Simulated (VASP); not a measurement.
# Ag (Im-3m) in VASP: settings compared

The runs below take Ag through single point, relaxation of cell and atoms, with HF, PBEsol-based screened hybrid with 25 % exact exchange, PBEsol-based global hybrid with 25 % exact exchange, PBE0.

Program: VASP 6.6.1. These are calculated values, not measurements. Logs are shortened: lines on timing, memory, paths and dates and some standing lists are left out, and cuts for length are marked.

**1. The cell of the first run**

The structure is cubic, space group Im-3m (No. 229). The conventional cell has a = 3.555 Å, b = 3.555 Å, c = 3.555 Å, α = 90.00°, β = 90.00°, γ = 90.00°. Ag (site symmetry m-3m) has 14 Ag at 3.08 to 3.56 Å within 4.1 Å.

This isn't the form of Ag at room conditions, which is fcc.

**2. Single point, HF**

POSCAR

```
Ag
1.0
   -1.7776690046      1.7776690046      1.7776690046
    1.7776690046     -1.7776690046      1.7776690046
    1.7776690046      1.7776690046     -1.7776690046
Ag
1
Direct
    0.0000000000      0.0000000000      0.0000000000
```

INCAR.step1

```
ALGO     = Normal         # electronic algorithm
EDIFF    = 1E-5           # SCF threshold, eV
ENCUT    = 520            # plane-wave cutoff, eV
GGA      = PE             # functional
ISIF     = 2              # what is computed and relaxed
ISMEAR   = -1             # smearing method
LASPH    = T              # aspherical terms in the spheres
LCHARG   = F              # write CHGCAR
LREAL    = F              # projectors in reciprocal space
LWAVE    = T              # write WAVECAR
NBANDS   = 12             # bands
NELM     = 60             # most SCF steps
PREC     = Accurate       # precision mode
SIGMA    = 0.05           # smearing width, eV
```

INCAR.step2

```
AEXX     = 1.0            # exact-exchange fraction
AGGAC    = 0.0          
ALDAC    = 0.0          
ALGO     = Normal         # electronic algorithm
EDIFF    = 1E-6           # SCF threshold, eV
ENCUT    = 520            # plane-wave cutoff, eV
GGA      = PE             # functional
ISIF     = 2              # what is computed and relaxed
ISMEAR   = -1             # smearing method
ISTART   = 1            
LASPH    = T              # aspherical terms in the spheres
LCHARG   = F              # write CHGCAR
LHFCALC  = T              # exact exchange
LREAL    = F              # projectors in reciprocal space
LWAVE    = F              # write WAVECAR
NBANDS   = 12             # bands
NELM     = 60             # most SCF steps
PREC     = Accurate       # precision mode
PRECFOCK = Normal       
SIGMA    = 0.05           # smearing width, eV
```

KPOINTS

```
k-points
0
Gamma
  6 6 6
```

Potentials or basis: VASP PAW PBE potentials, release 64 (Ag).

On the command line:

```
> cat potpaw_PBE.64/Ag/POTCAR > POTCAR
> cp INCAR.step1 INCAR
> mpirun -np 1 vasp_std > vasp.out
> cp INCAR.step2 INCAR
> mpirun -np 1 vasp_std > vasp.out
```

OUTCAR:

```text
AEXX = 1.0
   EDIFF = 1E-6
   ENCUT = 520
   GGA = PE
   ISIF = 2
   ISMEAR = -1
   ISTART = 1
   LASPH = T
   LHFCALC = T
   LREAL = F
   NELM = 60
   PREC = Accurate
   PRECFOCK = Normal

 ion  position               nearest neighbor table
   1  0.000  0.000  0.000-

  LATTYP: Found a body centered cubic cell.
 ALAT       =     3.5553380092

  Lattice vectors:

 A1 = (  -1.7776690046,   1.7776690046,   1.7776690046)
 A2 = (   1.7776690046,  -1.7776690046,   1.7776690046)
 A3 = (   1.7776690046,   1.7776690046,  -1.7776690046)

Analysis of symmetry for initial positions (statically):
=====================================================================
 Subroutine PRICEL returns:
 Original cell was already a primitive cell.

 Routine SETGRP: Setting up the symmetry group for a
 body centered cubic supercell.

 Subroutine GETGRP returns: Found 48 space group operations
 (whereof 48 operations were pure point group operations)
 out of a pool of 48 trial point group operations.

The static configuration has the point symmetry O_h .

Analysis of symmetry for dynamics (positions and initial velocities):
=====================================================================
 Subroutine PRICEL returns:
 Original cell was already a primitive cell.

 Routine SETGRP: Setting up the symmetry group for a
 body centered cubic supercell.

 Subroutine GETGRP returns: Found 48 space group operations
 (whereof 48 operations were pure point group operations)
 out of a pool of 48 trial point group operations.

The dynamic configuration has the point symmetry O_h .

 Subroutine INISYM returns: Found 48 space group operations
 (whereof 48 operations are pure point group operations),
 and found     1 'primitive' translations

----------------------------------------------------------------------------------------

                                     Primitive cell

  volume of cell :      22.4705

  direct lattice vectors                    reciprocal lattice vectors
    -1.777669005  1.777669005  1.777669005     0.000000000  0.281267209  0.281267209
     1.777669005 -1.777669005  1.777669005     0.281267209  0.000000000  0.281267209
     1.777669005  1.777669005 -1.777669005     0.281267209  0.281267209  0.000000000

  length of vectors
     3.079013035  3.079013035  3.079013035     0.397771902  0.397771902  0.397771902

  position of ions in fractional coordinates (direct lattice)
     0.000000000  0.000000000  0.000000000

  ion indices of the primitive-cell ions
   primitive index   ion index
                 1           1

----------------------------------------------------------------------------------------

 KPOINTS: k-points

Automatic generation of k-mesh.
 Grid dimensions read from file:
 generate k-points for:    6    6    6

 Generating k-lattice:

  Cartesian coordinates                     Fractional coordinates (reciprocal lattice)
     0.000000000  0.046877868  0.046877868     0.166666667  0.000000000  0.000000000
     0.046877868  0.000000000  0.046877868     0.000000000  0.166666667  0.000000000
     0.046877868  0.046877868  0.000000000     0.000000000  0.000000000  0.166666667

  Length of vectors
     0.066295317  0.066295317  0.066295317

  Shift w.r.t. Gamma in fractional coordinates (k-lattice)
     0.000000000  0.000000000  0.000000000

 Subroutine IBZKPT returns following result:
 ===========================================

 Found     16 irreducible k-points:

 Following reciprocal coordinates:
            Coordinates               Weight
  0.000000  0.000000  0.000000      1.000000
  0.166667  0.000000  0.000000     12.000000
  0.333333  0.000000  0.000000     12.000000
  0.500000  0.000000  0.000000      6.000000
  0.166667  0.166667  0.000000     24.000000
  0.333333  0.166667  0.000000     48.000000
[... 8 lines left out ...]
  0.500000  0.500000  0.333333     12.000000
  0.500000  0.500000  0.500000      1.000000
   k-points           NKPTS =     16   k-points in BZ     NKDIM =    216   number of bands    NBANDS=     12
   number of dos      NEDOS =    301   number of ions     NIONS =      1
   total plane-waves  NPLWV =  13824
   dimension x,y,z NGX =    24 NGY =   24 NGZ =   24
   dimension x,y,z NGXF=    48 NGYF=   48 NGZF=   48
   ions per type =               1
   NGX,Y,Z   is equivalent  to a cutoff of  12.96, 12.96, 12.96 a.u.
   NGXF,Y,Z  is equivalent  to a cutoff of  25.92, 25.92, 25.92 a.u.
 SYSTEM =  unknown system
   PREC   = accura    normal or accurate (medium, high low for compatibility)
   ISTART =      1    job   : 0-new  1-cont  2-samecut
   ICHARG =      0    charge: 1-file 2-atom 10-const
   ISPIN  =      1    spin polarized calculation?
   LNONCOLLINEAR =      F non collinear calculations
   LSORBIT =      F    spin-orbit coupling
   LASPH  =      T    aspherical Exc in radial PAW
   ENCUT  =  520.0 eV  38.22 Ry    6.18 a.u.   5.72  5.72  5.72*2*pi/ulx,y,z
   NELM   =     60;   NELMIN=  2; NELMDL=  0     # of ELM steps
   EDIFF  = 0.1E-05   stopping-criterion for ELM
   LREAL  =      F    real-space projection
   EDIFFG = 0.1E-04   stopping-criterion for IOM
   NSW    =      0    number of steps for IOM
   IBRION =     -1    ionic relax: 0-MD 1-quasi-New 2-CG
   NFREE  =      0    steps in history (QN), initial steepest desc. (CG)
   ISIF   =      2    stress and relaxation
   ISYM   =      3    0-nonsym 1-usesym 2-fastsym
   POTIM  = 0.5000    time-step for ionic-motion
   TEBEG  =    0.0;   TEEND  =   0.0 temperature during run
   PSTRESS=    0.0 pullay stress
   NELECT =      11.0000    total number of electrons
   NUPDOWN=      -1.0000    fix difference up-down
   EMIN   =  10.00;   EMAX   =-10.00  energy-range for DOS
   EFERMI =   0.00;   METHOD = LEGACY
   ISMEAR =    -1;   SIGMA  =   0.05  broadening in eV -4-tet -1-fermi 0-gaus
   EFERMI_NEDOS =   21; number of points for ismear=-14 and -15
   IALGO  =     38    algorithm
   IMIX   =      1    mixing-type and parameters
     AMIX     =   0.40;   BMIX     =  1.00
     AMIX_MAG =   1.60;   BMIX_MAG =  1.00
  volume/ion in A,a.u.               =      22.47       151.64
  Fermi-wavevector in a.u.,A,eV,Ry     =   1.290233  2.438187 22.649637  1.664701
  Thomas-Fermi vector in A             =   2.422077
   LORBIT       =      0    0 simple, 1 ext, 2 COOP (PROOUT), +10 PAW based schemes
   GGA     = PE    functional components
   LHFCALC =     T    Hartree Fock is set to
   PRECFOCK=normal    Normal, Fast or Accurate (Low or Medium for compatibility)
   ENCUT4O =  -1.0   cutoff for four orbital integrals eV
   NKREDX  =     1    reduce k-point grid by
   NKREDY  =     1    reduce k-point grid by
   NKREDZ  =     1    reduce k-point grid by
   AEXX    =    1.0000 exact exchange contribution
   HFSCREEN=    0.0000 screening length (either q_TF or 0.3 A-1)
   HFSCREENC=   0.0000 screening length for correlation (either q_TF or 0.3 A-1)
   ENCUTFOCK=  -1.0 apply spherical cutoff to Coloumb kernel
   IVDW    =     0    specifies the selected vdW correction
   LEPSILON=     F    determine dielectric tensor
   LRPA    =     F    only Hartree local field effects (RPA)
 non-spin polarized calculation
  energy-cutoff  :      520.00
  volume of cell :       22.47
 maximum number of plane-waves:       619
  NGX = 18; NGY = 18; NGZ = 18

 number of electron      11.0000002 magnetization

 Free energy of the ion-electron system (eV)
  ---------------------------------------------------
  ext. energy  EPLUGINS =         0.00000000
  ---------------------------------------------------
  free energy    TOTEN  =        -3.02645957 eV

  energy without entropy =       -3.01123036  energy(sigma->0) =       -3.01884497

 E-fermi :   6.7966     XC(G=0):   0.0000

 val. band max:        4.4866438516   @ k =   0.1667   0.1667   0.1667
 cond. band min:       6.8091286231   @ k =   0.3333   0.1667   0.0000
 fundamental gap:      2.3224847715
 Fermi energy:         6.7965629016

 k-point     1 :       0.0000    0.0000    0.0000
  band No.  band energies     occupation
      1      -5.0226      2.00000
      2      -5.0226      2.00000
      3      -5.0226      2.00000
      4      -4.2754      2.00000
      5      -4.0502      2.00000
      6      -4.0502      2.00000
      7      28.0391      0.00000
      8      28.0391      0.00000
      9      28.0391      0.00000
     10      32.4231      0.00000
     11      32.4231      0.00000
     12      32.4231      0.00000

 k-point     2 :       0.1667    0.0000    0.0000
  band No.  band energies     occupation
      1      -5.1635      2.00000
      2      -5.0772      2.00000
      3      -4.6002      2.00000
      4      -4.1756      2.00000
      5      -4.0268      2.00000
      6      -2.9222      2.00000
      7      24.5143      0.00000
      8      26.8193      0.00000
      9      28.1713      0.00000
     10      29.1084      0.00000
     11      29.7457      0.00000
     12      30.7401      0.00000

 k-point     3 :       0.3333    0.0000    0.0000
  band No.  band energies     occupation
      1      -5.5041      2.00000
      2      -5.4372      2.00000
      3      -4.1251      2.00000
      4      -3.9592      2.00000
      5      -3.6594      2.00000
      6       1.3821      2.00000
      7      17.7855      0.00000
      8      24.2651      0.00000
      9      25.4644      0.00000
     10      28.3785      0.00000
     11      29.3776      0.00000
     12      33.5276      0.00000

 k-point     4 :       0.5000    0.0000    0.0000
  band No.  band energies     occupation
      1      -5.7678      2.00000
      2      -5.5702      2.00000
      3      -4.0355      2.00000
      4      -3.9098      2.00000
      5      -3.1293      2.00000
      6       8.5988      0.00000
      7      12.3239      0.00000
      8      23.2653      0.00000
      9      23.9796      0.00000
     10      28.4604      0.00000
     11      29.5272      0.00000
     12      34.1627      0.00000

 k-point     5 :       0.1667    0.1667    0.0000
  band No.  band energies     occupation
      1      -5.3311      2.00000
      2      -5.1028      2.00000
      3      -4.3112      2.00000
      4      -4.2321      2.00000
      5      -3.9375      2.00000
      6       0.0373      2.00000
      7      21.6289      0.00000
      8      21.6772      0.00000
      9      25.6026      0.00000
     10      28.8819      0.00000
     11      31.2531      0.00000
     12      33.0016      0.00000
[... 108 lines left out ...]
      1      -5.2860      2.00000
      2      -5.0901      2.00000
      3      -4.8080      2.00000
      4      -3.9336      2.00000
      5      -3.4435      2.00000
      6      10.3466      0.00000
      7      16.5923      0.00000
      8      16.5929      0.00000
      9      25.8890      0.00000
     10      25.9238      0.00000
     11      29.9717      0.00000
     12      32.2300      0.00000

 k-point    14 :      -0.3333    0.3333    0.3333
  band No.  band energies     occupation
      1      -5.4956      2.00000
      2      -5.2305      2.00000
      3      -4.0157      2.00000
      4      -4.0157      2.00000
      5      -3.7539      2.00000
      6       9.0977      0.00000
      7      19.4704      0.00000
      8      19.4704      0.00000
      9      22.2611      0.00000
     10      22.5990      0.00000
     11      30.1680      0.00000
     12      36.2306      0.00000

 k-point    15 :       0.5000    0.5000    0.3333
  band No.  band energies     occupation
      1      -5.7146      2.00000
      2      -5.5876      2.00000
      3      -3.9630      2.00000
      4      -3.7154      2.00000
      5      -3.2627      2.00000
      6      14.1539      0.00000
      7      14.7233      0.00000
      8      18.1503      0.00000
      9      22.1381      0.00000
     10      24.8587      0.00000
     11      25.7268      0.00000
     12      35.7611      0.00000

 k-point    16 :       0.5000    0.5000    0.5000
  band No.  band energies     occupation
      1      -5.9850      2.00000
      2      -5.9850      2.00000
      3      -3.3087      2.00000
      4      -3.3087      2.00000
      5      -3.3087      2.00000
      6      16.7618      0.00000
      7      16.7618      0.00000
      8      16.7618      0.00000
      9      21.8225      0.00000
     10      22.0212      0.00000
     11      22.0212      0.00000
     12      37.1990      0.00000

------------------------ aborting loop because EDIFF is reached ----------------------------------------

  FORCE on cell =-STRESS in cart. coord.  units (eV):
  Direction    XX          YY          ZZ          XY          YZ          ZX
  --------------------------------------------------------------------------------------
  -------------------------------------------------------------------------------------
  Total        0.0251611      0.0251611      0.0251611      0.0000000     -0.0000000      0.0000000
  in kB        1.7940227      1.7940227      1.7940227      0.0000000     -0.0000000      0.0000000
  external PRESSURE =       1.7940227 kB  Pullay stress =       0.0000000 kB

 VOLUME and BASIS-vectors are now :
 -----------------------------------------------------------------------------
  energy-cutoff  :      520.00
  volume of cell :       22.47
      direct lattice vectors                 reciprocal lattice vectors
    -1.777669005  1.777669005  1.777669005     0.000000000  0.281267209  0.281267209
     1.777669005 -1.777669005  1.777669005     0.281267209  0.000000000  0.281267209
     1.777669005  1.777669005 -1.777669005     0.281267209  0.281267209  0.000000000

 POSITION                                       TOTAL-FORCE (eV/Angst)
 -----------------------------------------------------------------------------------
      0.00000      0.00000      0.00000         0.000000     -0.000000      0.000000
 -----------------------------------------------------------------------------------
    total drift:                               -0.000000      0.000000      0.000000

  FREE ENERGIE OF THE ION-ELECTRON SYSTEM (eV)
  ---------------------------------------------------
  free  energy   TOTEN  =        -3.0264595686 eV

  energy  without entropy=       -3.0112303640  energy(sigma->0) =       -3.01884497
```

It took 6.6 min on 1 thread of Intel Xeon 6975P-C (Granite Rapids), shared host; peak memory 0.14 GiB.

Results:

* Free energy: -3.0265 eV
* Pressure: 0.2 GPa
* Band gap on the k mesh: zero (an odd number of electrons rules out a gap without spin polarisation)

Levels at points of the mesh, in eV from the Fermi level:
| k point | band 2 | band 3 | band 4 | band 5 | band 6 | band 7 | band 8 | band 9 |
| --- | --- | --- | --- | --- | --- | --- | --- | --- |
| (0.00, 0.00, 0.00) | -11.82 | -11.82 | -11.07 | -10.85 | -10.85 | 21.24 | 21.24 | 21.24 |
| (0.50, 0.00, 0.00) | -12.37 | -10.83 | -10.71 | -9.93 | 1.80 | 5.53 | 16.47 | 17.18 |
| (0.50, 0.50, 0.50) | -12.78 | -10.11 | -10.11 | -10.11 | 9.97 | 9.97 | 9.97 | 15.03 |

Caveat: the k points lie up to 0.42 Å⁻¹ apart, too coarse for converged energies and pressures of a metal; the PAW data sets were made with another functional, which shifts forces and pressure a little.

(Part 1 of 3 ends here.)

The gap in the log of VASP goes by the Fermi energy; the results here count the filled bands.